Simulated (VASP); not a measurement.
# Zn (Fm-3m) in VASP: relaxation of cell and atoms with PBEsol

Aim: the relaxation of cell and atoms of Zn with PBEsol.

All numbers are computed with VASP 6.6.1; they aren't measurements. Logs are shortened: lines on timing, memory, paths and dates and some standing lists are left out, and cuts for length are marked.

## 1. The cell of the first run

It takes space group Fm-3m (No. 225, cubic). The conventional cell has a = 3.840 Å, b = 3.840 Å, c = 3.840 Å, α = 90.00°, β = 90.00°, γ = 90.00°. Within 3.6 Å of Zn (site symmetry m-3m) lie 12 Zn at 2.72 Å.

This isn't the form of Zn at room conditions, which is hcp.

## 2. Relaxation of cell and atoms, PBEsol

File INCAR:

```
SYSTEM = Zn
PREC     = Accurate       ! precision mode
ENCUT    = 500            ! plane-wave cutoff, eV
EDIFF    = 1E-7           ! SCF threshold, eV
ISMEAR   = -1             ! smearing method
SIGMA    = 0.1            ! smearing width, eV
LREAL    = .False.        ! projectors in reciprocal space
LASPH    = .True.         ! aspherical terms in the spheres
NELM     = 120            ! most SCF steps
ALGO     = Normal         ! electronic algorithm
ISIF     = 3              ! what is computed and relaxed
LWAVE    = .False.        ! write WAVECAR
LCHARG   = .False.        ! write CHGCAR
GGA      = PS             ! functional
IBRION   = 2              ! ionic algorithm
NSW      = 60             ! ionic steps
EDIFFG   = -0.005         ! ionic threshold
GGA_COMPAT= .False.      
NELMIN   = 4
```

File KPOINTS:

```
regular mesh
0
Gamma
  18 18 18
  0 0 0
```

File POSCAR:

```
Zn
1.0
    0.0000000000      1.9198744854      1.9198744854
    1.9198744854      0.0000000000      1.9198744854
    1.9198744854      1.9198744854      0.0000000000
Zn
1
Direct
    0.0000000000      0.0000000000      0.0000000000
```

Potentials or basis: VASP PAW PBE potentials, release 64 (Zn).

Command:

```
$ cat potpaw_PBE.64/Zn/POTCAR > POTCAR
$ mpirun -np 1 vasp_std > vasp.out
```

OUTCAR:

```text
SYSTEM = Zn
   PREC = Accurate
   ENCUT = 500
   EDIFF = 1E-7
   ISMEAR = -1
   LREAL = .False.
   LASPH = .True.
   NELM = 120
   ISIF = 3
   GGA = PS
   IBRION = 2
   NSW = 60
   EDIFFG = -0.005
   NELMIN = 4

 ion  position               nearest neighbor table
   1  0.000  0.000  0.000-

  LATTYP: Found a face centered cubic cell.
 ALAT       =     3.8397489708

  Lattice vectors:

 A1 = (   0.0000000000,   1.9198744854,   1.9198744854)
 A2 = (   1.9198744854,   0.0000000000,   1.9198744854)
 A3 = (   1.9198744854,   1.9198744854,   0.0000000000)

Analysis of symmetry for initial positions (statically):
=====================================================================
 Subroutine PRICEL returns:
 Original cell was already a primitive cell.

 Routine SETGRP: Setting up the symmetry group for a
 face centered cubic supercell.

 Subroutine GETGRP returns: Found 48 space group operations
 (whereof 48 operations were pure point group operations)
 out of a pool of 48 trial point group operations.

The static configuration has the point symmetry O_h .

Analysis of symmetry for dynamics (positions and initial velocities):
=====================================================================
 Subroutine PRICEL returns:
 Original cell was already a primitive cell.

 Routine SETGRP: Setting up the symmetry group for a
 face centered cubic supercell.

 Subroutine GETGRP returns: Found 48 space group operations
 (whereof 48 operations were pure point group operations)
 out of a pool of 48 trial point group operations.

The dynamic configuration has the point symmetry O_h .

 Subroutine INISYM returns: Found 48 space group operations
 (whereof 48 operations are pure point group operations),
 and found     1 'primitive' translations

----------------------------------------------------------------------------------------

                                     Primitive cell

  volume of cell :      14.1530

  direct lattice vectors                    reciprocal lattice vectors
     0.000000000  1.919874485  1.919874485    -0.260433692  0.260433692  0.260433692
     1.919874485  0.000000000  1.919874485     0.260433692 -0.260433692  0.260433692
     1.919874485  1.919874485  0.000000000     0.260433692  0.260433692 -0.260433692

  length of vectors
     2.715112535  2.715112535  2.715112535     0.451084386  0.451084386  0.451084386

  position of ions in fractional coordinates (direct lattice)
     0.000000000  0.000000000  0.000000000

  ion indices of the primitive-cell ions
   primitive index   ion index
                 1           1

----------------------------------------------------------------------------------------

 KPOINTS: regular mesh

Automatic generation of k-mesh.
 Grid dimensions read from file:
 generate k-points for:   18   18   18

 Generating k-lattice:

  Cartesian coordinates                     Fractional coordinates (reciprocal lattice)
    -0.014468538  0.014468538  0.014468538     0.055555556  0.000000000  0.000000000
     0.014468538 -0.014468538  0.014468538     0.000000000  0.055555556  0.000000000
     0.014468538  0.014468538 -0.014468538     0.000000000  0.000000000  0.055555556

  Length of vectors
     0.025060244  0.025060244  0.025060244

  Shift w.r.t. Gamma in fractional coordinates (k-lattice)
     0.000000000  0.000000000  0.000000000

 Subroutine IBZKPT returns following result:
 ===========================================

 Found    195 irreducible k-points:

 Following reciprocal coordinates:
            Coordinates               Weight
  0.000000  0.000000  0.000000      1.000000
[... 45 lines left out ...]
   NSW    =     60    number of steps for IOM
   IBRION =      2    ionic relax: 0-MD 1-quasi-New 2-CG
   NFREE  =      1    steps in history (QN), initial steepest desc. (CG)
   ISIF   =      3    stress and relaxation
   ISYM   =      2    0-nonsym 1-usesym 2-fastsym
   POTIM  = 0.5000    time-step for ionic-motion
   TEBEG  =    0.0;   TEEND  =   0.0 temperature during run
   PSTRESS=    0.0 pullay stress
   NELECT =      12.0000    total number of electrons
   NUPDOWN=      -1.0000    fix difference up-down
   EMIN   =  10.00;   EMAX   =-10.00  energy-range for DOS
   EFERMI =   0.00;   METHOD = LEGACY
   ISMEAR =    -1;   SIGMA  =   0.10  broadening in eV -4-tet -1-fermi 0-gaus
   EFERMI_NEDOS =   21; number of points for ismear=-14 and -15
   IALGO  =     38    algorithm
   IMIX   =      4    mixing-type and parameters
     AMIX     =   0.40;   BMIX     =  1.00
     AMIX_MAG =   1.60;   BMIX_MAG =  1.00
  volume/ion in A,a.u.               =      14.15        95.51
  Fermi-wavevector in a.u.,A,eV,Ry     =   1.549479  2.928091 32.666033  2.400886
  Thomas-Fermi vector in A             =   2.654280
   LORBIT       =      0    0 simple, 1 ext, 2 COOP (PROOUT), +10 PAW based schemes
   GGA     = PS    functional components
   LHFCALC =     F    Hartree Fock is set to
   AEXX    =    0.0000 exact exchange contribution
   IVDW    =     0    specifies the selected vdW correction
   LEPSILON=     F    determine dielectric tensor
   LRPA    =     F    only Hartree local field effects (RPA)
 conjugate gradient relaxation of ions
 non-spin polarized calculation
  energy-cutoff  :      500.00
  volume of cell :       14.15
 maximum number of plane-waves:       370
   NGX =  9   NGY =  9   NGZ =  9

--------------------------------------- Ionic step        1  -------------------------------------------

 number of electron      12.0000010 magnetization

 Free energy of the ion-electron system (eV)
  ---------------------------------------------------
  ext. energy  EPLUGINS =         0.00000000
  ---------------------------------------------------
  free energy    TOTEN  =        -1.56452236 eV

  energy without entropy =       -1.55455041  energy(sigma->0) =       -1.55953639

------------------------ aborting loop because EDIFF is reached ----------------------------------------

  FORCE on cell =-STRESS in cart. coord.  units (eV):
  Direction    XX          YY          ZZ          XY          YZ          ZX
  --------------------------------------------------------------------------------------
  -------------------------------------------------------------------------------------
  Total        0.0324426      0.0324426      0.0324426      0.0000000      0.0000000     -0.0000000
  in kB        3.6726322      3.6726322      3.6726322      0.0000000      0.0000000     -0.0000000
  external PRESSURE =       3.6726322 kB  Pullay stress =       0.0000000 kB

 VOLUME and BASIS-vectors are now :
 -----------------------------------------------------------------------------
  energy-cutoff  :      500.00
  volume of cell :       14.15
      direct lattice vectors                 reciprocal lattice vectors
     0.000000000  1.919874485  1.919874485    -0.260433692  0.260433692  0.260433692
     1.919874485  0.000000000  1.919874485     0.260433692 -0.260433692  0.260433692
     1.919874485  1.919874485  0.000000000     0.260433692  0.260433692 -0.260433692

 POSITION                                       TOTAL-FORCE (eV/Angst)
 -----------------------------------------------------------------------------------
      0.00000      0.00000      0.00000        -0.000000     -0.000000      0.000000
 -----------------------------------------------------------------------------------
    total drift:                                0.000000      0.000000      0.000000

  FREE ENERGIE OF THE ION-ELECTRON SYSTEM (eV)
  ---------------------------------------------------
  free  energy   TOTEN  =        -1.5645223634 eV

  energy  without entropy=       -1.5545504140  energy(sigma->0) =       -1.55953639

--------------------------------------- Ionic step        2  -------------------------------------------

 number of electron      12.0000008 magnetization

 Free energy of the ion-electron system (eV)
  ---------------------------------------------------
  ext. energy  EPLUGINS =         0.00000000
  ---------------------------------------------------
  free energy    TOTEN  =        -1.56458648 eV

  energy without entropy =       -1.55455528  energy(sigma->0) =       -1.55957088

 E-fermi :   3.3418     XC(G=0): -12.0698

 val. band max:        3.2967152840   @ k =  -0.3333   0.3333   0.1667
 cond. band min:       3.3489141991   @ k =  -0.3889   0.3889   0.0556
 fundamental gap:      0.0521989151
 Fermi energy:         3.3417602150

 k-point     1 :       0.0000    0.0000    0.0000
  band No.  band energies     occupation
      1      -7.5172      2.00000
      2      -4.3851      2.00000
      3      -4.3851      2.00000
      4      -4.3851      2.00000
      5      -3.9521      2.00000
      6      -3.9521      2.00000
      7      22.5413      0.00000
      8      22.5413      0.00000
      9      22.5413      0.00000
     10      22.7917      0.00000
[... 287 lines left out ...]
 k-point    24 :      -0.2222    0.0556    0.0000
  band No.  band energies     occupation
      1      -5.8167      2.00000
      2      -4.3855      2.00000
      3      -4.2753      2.00000
      4      -4.2649      2.00000
      5      -3.9627      2.00000
      6      -3.8009      2.00000
      7      11.5231      0.00000
      8      17.9849      0.00000
      9      21.6311      0.00000
     10      22.7649      0.00000

 [... further k-points ...]

------------------------ aborting loop because EDIFF is reached ----------------------------------------

  FORCE on cell =-STRESS in cart. coord.  units (eV):
  Direction    XX          YY          ZZ          XY          YZ          ZX
  --------------------------------------------------------------------------------------
  -------------------------------------------------------------------------------------
  Total       -0.0036131     -0.0036131     -0.0036131      0.0000000     -0.0000000      0.0000000
  in kB       -0.4071058     -0.4071058     -0.4071058      0.0000000     -0.0000000      0.0000000
  external PRESSURE =      -0.4071058 kB  Pullay stress =       0.0000000 kB

 VOLUME and BASIS-vectors are now :
 -----------------------------------------------------------------------------
  energy-cutoff  :      500.00
  volume of cell :       14.22
      direct lattice vectors                 reciprocal lattice vectors
    -0.000000000  1.922879312  1.922879312    -0.260026720  0.260026720  0.260026720
     1.922879312  0.000000000  1.922879312     0.260026720 -0.260026720  0.260026720
     1.922879312  1.922879312  0.000000000     0.260026720  0.260026720 -0.260026720

 POSITION                                       TOTAL-FORCE (eV/Angst)
 -----------------------------------------------------------------------------------
      1.92288      1.92288      0.00000        -0.000000     -0.000000     -0.000000
 -----------------------------------------------------------------------------------
    total drift:                               -0.000000     -0.000000      0.000000

  FREE ENERGIE OF THE ION-ELECTRON SYSTEM (eV)
  ---------------------------------------------------
  free  energy   TOTEN  =        -1.5645864756 eV

  energy  without entropy=       -1.5545552763  energy(sigma->0) =       -1.55957088

 reached required accuracy - stopping structural energy minimisation
```

It took 29 s on 1 thread of Intel Xeon 8481C, shared host; peak memory 0.15 GiB.

What came out:

- Free energy: -1.5646 eV
- Relaxed volume: 14.22 Å³/atom
- Relaxed cell: a = 2.719 Å, b = 2.719 Å, c = 2.719 Å, α = 60.00°, β = 60.00°, γ = 60.00°
- Space group after relaxing (to 0.1 Å): Fm-3m (No. 225)
- Energy gained by relaxing: 0.1 meV/atom
- Ionic steps: 2
- Pressure after relaxing: 0.0 GPa
- Band gap on the k mesh: zero (bands 6 and 7 overlap by 2.99 eV)

Final structure:
```xyz
1
Lattice="0.0000 1.9229 1.9229 1.9229 0.0000 1.9229 1.9229 1.9229 0.0000" Properties=species:S:1:pos:R:3 pbc="T T T"
Zn    1.9229    1.9229    0.0000
```

Levels at points of the mesh, in eV from the Fermi level:
```tsv
k point	band 2	band 3	band 4	band 5	band 6	band 7	band 8	band 9	band 10
(0.00, 0.00, 0.00)	-7.73	-7.73	-7.73	-7.29	-7.29	19.20	19.20	19.20	19.45
(0.50, 0.00, 0.00)	-7.73	-7.73	-6.97	-6.97	-3.16	-1.23	16.04	16.04	17.93
(0.50, 0.50, 0.00)	-8.43	-6.99	-6.89	-6.89	-1.14	2.01	8.78	8.78	12.56
```

Caveat: the PAW data sets were made with another functional, which shifts forces and pressure a little.

The gap in the log of VASP goes by the Fermi energy; the results here count the filled bands.